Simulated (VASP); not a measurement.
# Sb in VASP: further runs

The runs below take Sb through electric field gradients, with PBEsol.

All numbers are computed with VASP 6.6.1; they aren't measurements. Logs are shortened: lines on timing, memory, paths and dates and some standing lists are left out, and cuts for length are marked.

**1. The cell of the first run**

The structure is tetragonal, space group P4/mmm (No. 123). The conventional cell has a = 3.255 Å, b = 3.255 Å, c = 3.160 Å, α = 90.00°, β = 90.00°, γ = 90.00°. Within 4.2 Å of Sb (site symmetry 4/mmm) lie 6 Sb at 3.16 to 3.25 Å.

**2. Electric field gradients, PBEsol (equal xx and yy strain of +3 %)**

Contents of INCAR:

```
SYSTEM = Sb
ALGO = Normal ; EDIFF = 1E-8
ENCUT = 400 ; GGA = PS
GGA_COMPAT = .False. ; ISIF = 2
ISMEAR = -1 ; LASPH = .True.
LCHARG = .False. ; LEFG = .True.
LREAL = .False. ; LWAVE = .False.
NBANDS = 8 ; NELM = 120
PREC = Accurate ; SIGMA = 0.05
```

Contents of KPOINTS:

```
k-points
0
Gamma
  13 13 13
  0 0 0
```

Contents of POSCAR:

```
Sb
1.0
    3.2548000000      0.0000000000      0.0000000000
    0.0000000000      3.2548000000      0.0000000000
    0.0000000000      0.0000000000      3.1600000000
Sb
1
Direct
    0.0000000000      0.0000000000      0.0000000000
```

Potentials or basis: VASP PAW PBE potentials, release 64 (Sb).

Launch:

```console
> cat potpaw_PBE.64/Sb/POTCAR > POTCAR
> mpirun -np 1 vasp_std > vasp.out
```

OUTCAR:

```text
SYSTEM = Sb
   EDIFF = 1E-8
   ENCUT = 400
   GGA = PS
   ISIF = 2
   ISMEAR = -1
   LASPH = .True.
   LREAL = .False.
   NELM = 120
   PREC = Accurate

 ion  position               nearest neighbor table
   1  0.000  0.000  0.000-

  LATTYP: Found a simple tetragonal cell.
 ALAT       =     3.2548000000
 C/A-ratio  =     0.9708737864

  Lattice vectors:

 A1 = (   3.2548000000,   0.0000000000,   0.0000000000)
 A2 = (   0.0000000000,   3.2548000000,   0.0000000000)
 A3 = (   0.0000000000,   0.0000000000,   3.1600000000)

Analysis of symmetry for initial positions (statically):
=====================================================================
 Subroutine PRICEL returns:
 Original cell was already a primitive cell.

 Routine SETGRP: Setting up the symmetry group for a
 simple tetragonal supercell.

 Subroutine GETGRP returns: Found 16 space group operations
 (whereof 16 operations were pure point group operations)
 out of a pool of 16 trial point group operations.

The static configuration has the point symmetry D_4h.

Analysis of symmetry for dynamics (positions and initial velocities):
=====================================================================
 Subroutine PRICEL returns:
 Original cell was already a primitive cell.

 Routine SETGRP: Setting up the symmetry group for a
 simple tetragonal supercell.

 Subroutine GETGRP returns: Found 16 space group operations
 (whereof 16 operations were pure point group operations)
 out of a pool of 16 trial point group operations.

The dynamic configuration has the point symmetry D_4h.

 Subroutine INISYM returns: Found 16 space group operations
 (whereof 16 operations are pure point group operations),
 and found     1 'primitive' translations

----------------------------------------------------------------------------------------

                                     Primitive cell

  volume of cell :      33.4762

  direct lattice vectors                    reciprocal lattice vectors
     3.254800000  0.000000000  0.000000000     0.307238540  0.000000000  0.000000000
     0.000000000  3.254800000  0.000000000     0.000000000  0.307238540  0.000000000
     0.000000000  0.000000000  3.160000000     0.000000000  0.000000000  0.316455696

  length of vectors
     3.254800000  3.254800000  3.160000000     0.307238540  0.307238540  0.316455696

  position of ions in fractional coordinates (direct lattice)
     0.000000000  0.000000000  0.000000000

  ion indices of the primitive-cell ions
   primitive index   ion index
                 1           1

----------------------------------------------------------------------------------------

 KPOINTS: k-points

Automatic generation of k-mesh.
 Grid dimensions read from file:
 generate k-points for:   13   13   13

 Generating k-lattice:

  Cartesian coordinates                     Fractional coordinates (reciprocal lattice)
     0.023633734  0.000000000  0.000000000     0.076923077  0.000000000  0.000000000
     0.000000000  0.023633734  0.000000000     0.000000000  0.076923077  0.000000000
     0.000000000  0.000000000  0.024342746     0.000000000  0.000000000  0.076923077

  Length of vectors
     0.023633734  0.023633734  0.024342746

  Shift w.r.t. Gamma in fractional coordinates (k-lattice)
     0.000000000  0.000000000  0.000000000

 Subroutine IBZKPT returns following result:
 ===========================================

 Found    196 irreducible k-points:

 Following reciprocal coordinates:
            Coordinates               Weight
  0.000000  0.000000  0.000000      1.000000
  0.076923  0.000000  0.000000      4.000000
  0.153846  0.000000  0.000000      4.000000
  0.230769  0.000000  0.000000      4.000000
  0.307692  0.000000  0.000000      4.000000
  0.384615  0.000000  0.000000      4.000000
[... 16 lines left out ...]
  0.307692  0.307692  0.000000      4.000000
  0.384615  0.307692  0.000000      8.000000
 [... further k-points ...]
   k-points           NKPTS =    196   k-points in BZ     NKDIM =    196   number of bands    NBANDS=      8
   number of dos      NEDOS =    301   number of ions     NIONS =      1
   total plane-waves  NPLWV =  13824
   dimension x,y,z NGX =    24 NGY =   24 NGZ =   24
   dimension x,y,z NGXF=    48 NGYF=   48 NGZF=   48
   ions per type =               1
   NGX,Y,Z   is equivalent  to a cutoff of  12.26, 12.26, 12.63 a.u.
   NGXF,Y,Z  is equivalent  to a cutoff of  24.52, 24.52, 25.25 a.u.
 SYSTEM =  Sb
   PREC   = accura    normal or accurate (medium, high low for compatibility)
   ISTART =      0    job   : 0-new  1-cont  2-samecut
   ICHARG =      2    charge: 1-file 2-atom 10-const
   ISPIN  =      1    spin polarized calculation?
   LNONCOLLINEAR =      F non collinear calculations
   LSORBIT =      F    spin-orbit coupling
   LASPH  =      T    aspherical Exc in radial PAW
   ENCUT  =  400.0 eV  29.40 Ry    5.42 a.u.   5.31  5.31  5.15*2*pi/ulx,y,z
   NELM   =    120;   NELMIN=  2; NELMDL= -5     # of ELM steps
   EDIFF  = 0.1E-07   stopping-criterion for ELM
   LREAL  =      F    real-space projection
   EDIFFG = 0.1E-06   stopping-criterion for IOM
   NSW    =      0    number of steps for IOM
   IBRION =     -1    ionic relax: 0-MD 1-quasi-New 2-CG
   NFREE  =      0    steps in history (QN), initial steepest desc. (CG)
   ISIF   =      2    stress and relaxation
   ISYM   =      2    0-nonsym 1-usesym 2-fastsym
   POTIM  = 0.5000    time-step for ionic-motion
   TEBEG  =    0.0;   TEEND  =   0.0 temperature during run
   PSTRESS=    0.0 pullay stress
   NELECT =       5.0000    total number of electrons
   NUPDOWN=      -1.0000    fix difference up-down
   EMIN   =  10.00;   EMAX   =-10.00  energy-range for DOS
   EFERMI =   0.00;   METHOD = LEGACY
   ISMEAR =    -1;   SIGMA  =   0.05  broadening in eV -4-tet -1-fermi 0-gaus
   EFERMI_NEDOS =   21; number of points for ismear=-14 and -15
   IALGO  =     38    algorithm
   IMIX   =      4    mixing-type and parameters
     AMIX     =   0.40;   BMIX     =  1.00
     AMIX_MAG =   1.60;   BMIX_MAG =  1.00
  volume/ion in A,a.u.               =      33.48       225.91
  Fermi-wavevector in a.u.,A,eV,Ry     =   0.868600  1.641415 10.265122  0.754465
  Thomas-Fermi vector in A             =   1.987301
   LORBIT       =      0    0 simple, 1 ext, 2 COOP (PROOUT), +10 PAW based schemes
   GGA     = PS    functional components
   LHFCALC =     F    Hartree Fock is set to
   AEXX    =    0.0000 exact exchange contribution
   IVDW    =     0    specifies the selected vdW correction
   LEPSILON=     F    determine dielectric tensor
   LRPA    =     F    only Hartree local field effects (RPA)
 non-spin polarized calculation
  energy-cutoff  :      400.00
  volume of cell :       33.48
 maximum number of plane-waves:       622
 NGX is ok and might be reduce to    24

 number of electron       5.0000000 magnetization

 Free energy of the ion-electron system (eV)
  ---------------------------------------------------
  ext. energy  EPLUGINS =         0.00000000
  ---------------------------------------------------
  free energy    TOTEN  =        -4.42370872 eV

  energy without entropy =       -4.42018164  energy(sigma->0) =       -4.42194518

 E-fermi :   5.6435     XC(G=0):  -9.2756

 val. band max:        5.6400128843   @ k =   0.3846   0.2308   0.0000
 cond. band min:       5.7171670177   @ k =   0.3846   0.2308   0.0769
 fundamental gap:      0.0771541333
 Fermi energy:         5.6435367767

 k-point     1 :       0.0000    0.0000    0.0000
  band No.  band energies     occupation
      1      -5.9650      2.00000
      2       8.3349      0.00000
      3       8.3349      0.00000
      4       9.0854      0.00000
      5      12.2829      0.00000
      6      12.4100      0.00000
      7      13.2957      0.00000
      8      22.4034      0.00000

 k-point     2 :       0.0769    0.0000    0.0000
  band No.  band energies     occupation
      1      -5.8922      2.00000
      2       7.4452      0.00000
      3       8.4038      0.00000
      4       9.1547      0.00000
      5      12.4130      0.00000
      6      13.0920      0.00000
      7      13.6273      0.00000
      8      21.5729      0.00000
[... 221 lines left out ...]
 k-point    23 :       0.3077    0.3077    0.0000
  band No.  band energies     occupation
      1      -3.8132      2.00000
      2       3.6612      2.00000
      3       3.8522      2.00000
      4      10.9921      0.00000
      5      11.4782      0.00000
      6      15.2866      0.00000
      7      19.2743      0.00000
      8      19.5547      0.00000

 k-point    24 :       0.3846    0.3077    0.0000
  band No.  band energies     occupation
      1      -3.3433      2.00000
      2       2.5856      2.00000
      3       4.1801      2.00000
      4      10.4576      0.00000
      5      11.3486      0.00000
      6      15.8312      0.00000
      7      18.5921      0.00000
      8      18.8645      0.00000

 [... further k-points ...]

------------------------ aborting loop because EDIFF is reached ----------------------------------------

  FORCE on cell =-STRESS in cart. coord.  units (eV):
  Direction    XX          YY          ZZ          XY          YZ          ZX
  --------------------------------------------------------------------------------------
  -------------------------------------------------------------------------------------
  Total       -1.6397562     -1.6397562     -0.9836823      0.0000000      0.0000000      0.0000000
  in kB      -78.4791297    -78.4791297    -47.0792719      0.0000000      0.0000000      0.0000000
  external PRESSURE =     -68.0125104 kB  Pullay stress =       0.0000000 kB

 VOLUME and BASIS-vectors are now :
 -----------------------------------------------------------------------------
  energy-cutoff  :      400.00
  volume of cell :       33.48
      direct lattice vectors                 reciprocal lattice vectors
     3.254800000  0.000000000  0.000000000     0.307238540  0.000000000  0.000000000
     0.000000000  3.254800000  0.000000000     0.000000000  0.307238540  0.000000000
     0.000000000  0.000000000  3.160000000     0.000000000  0.000000000  0.316455696

 POSITION                                       TOTAL-FORCE (eV/Angst)
 -----------------------------------------------------------------------------------
      0.00000      0.00000      0.00000         0.000000      0.000000      0.000000
 -----------------------------------------------------------------------------------
    total drift:                               -0.000000      0.000000      0.000000

  FREE ENERGIE OF THE ION-ELECTRON SYSTEM (eV)
  ---------------------------------------------------
  free  energy   TOTEN  =        -4.4237087196 eV

  energy  without entropy=       -4.4201816419  energy(sigma->0) =       -4.42194518

 Electric field gradients (V/A^2)
---------------------------------------------------------------------
 ion       V_xx      V_yy      V_zz      V_xy      V_xz      V_yz
---------------------------------------------------------------------
   1       5.359     5.359   -10.719    -0.000     0.000    -0.000
---------------------------------------------------------------------

 Electric field gradients after diagonalization (V/A^2)
 (convention: |V_zz| > |V_xx| > |V_yy|)
----------------------------------------------------------------------
 ion       V_xx      V_yy      V_zz     asymmetry (V_yy - V_xx)/ V_zz
----------------------------------------------------------------------
   1       5.359     5.359   -10.719       0.000
----------------------------------------------------------------------

           NMR quadrupolar parameters

 Cq : quadrupolar parameter    Cq=e*Q*V_zz/h
 eta: asymmetry parameters     (V_yy - V_xx)/ V_zz
 Q  : nuclear electric quadrupole moment in mb (millibarn)
----------------------------------------------------------------------
 ion       Cq(MHz)       eta       Q (mb)
----------------------------------------------------------------------
   1      -0.026       0.000       1.000
----------------------------------------------------------------------
```

Wall time 14 s (1 thread of Intel Xeon 8481C, shared host); peak memory 0.16 GiB.

What came out:

* Free energy: -4.4237 eV
* Pressure: -6.8 GPa
* Band gap on the k mesh: zero (an odd number of electrons rules out a gap without spin polarisation)
* Largest electric field gradient by atom: Sb -10.7 V/Å²

Stress tensor (GPa, compression positive):
```
-7.85  0.00  0.00
 0.00 -7.85  0.00
 0.00  0.00 -4.71
```

Levels at points of the mesh, in eV from the Fermi level:
```tsv
k point	band 1	band 2	band 3	band 4	band 5	band 6
(0.00, 0.00, 0.00)	-11.61	2.69	2.69	3.44	6.64	6.77
```

Electric field gradients, principal values (V/Å²):
```tsv
atom	least	middle	greatest (by size)
1 Sb	5.359	5.359	-10.719
```

Caveat: the cell differs from its parent crystal (equal xx and yy strain of +3 %); the cell stands under tension; without QUAD_EFG the Cq values of the log hold for a quadrupole moment of 1 mb, not for the nuclei; the PAW data sets were made with another functional, which shifts forces and pressure a little; spin-orbit coupling is left out, which moves the levels of the heavy elements; an odd number of electrons without spin polarisation forces a metal; a magnetic or distorted state may lie lower.

(Continued in part 2 of 2.)

The gap in the log of VASP goes by the Fermi energy; the results here count the filled bands.